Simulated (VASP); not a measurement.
HoO3: single point with PBE

HoO3:

```
Ho O
1.0
     4.41203    0.00000    0.00000
     0.00000    4.41203    0.00000
     0.00000    0.00000    4.41203
Ho O
1 3
Direct
  0.50000 0.50000 0.50000
  0.50000 0.50000 0.00000
  0.00000 0.50000 0.50000
  0.50000 0.00000 0.50000
```

The cell was built from a structure type or drawn by symmetry, and may not be a known phase.

```yaml
Program: VASP 6.6.1
Task: single point
Functional: PBE
Potentials_or_basis: VASP PAW PBE potentials, release 64 (Ho_3, O), 4f in core
Cutoff: 600 eV
k_mesh: 10 × 10 × 10
Occupations: gaussian, width 0.1 eV
Spin: no spin polarisation
```

```json
{
  "Pressure": "0.6 GPa",
  "Band gap on the k mesh": "zero (an odd number of electrons rules out a gap without spin polarisation)"
}
```

Levels at points of the mesh, in eV from the Fermi level:
```
           k point  band 11  band 12  band 13  band 14  band 15  band 16
(0.00, 0.00, 0.00)    -0.16    -0.16     0.16     0.16     0.16     6.73
(0.50, 0.00, 0.00)    -0.44    -0.44    -0.27     0.11     0.11     7.38
(0.50, 0.50, 0.00)    -0.69    -0.46    -0.46    -0.03     0.38     8.67
(0.50, 0.50, 0.50)    -1.74    -1.74     0.39     0.39     0.39     9.70
```

It took 38 s on 1 thread of Intel(R) Xeon(R) 6975P-C (Granite Rapids), with other jobs on the host, peak memory 0.27 GiB.

Caveat: spin-orbit coupling is left out, which moves the levels of the heavy elements; the 4f electrons are frozen in the core, so they carry no moment and show no levels; an odd number of electrons without spin polarisation forces a metal; a magnetic or distorted state may lie lower; the run has no spin polarisation. With open d or f shells a metallic result of PBE can be an artefact of self-interaction; +U or a hybrid may open a gap.
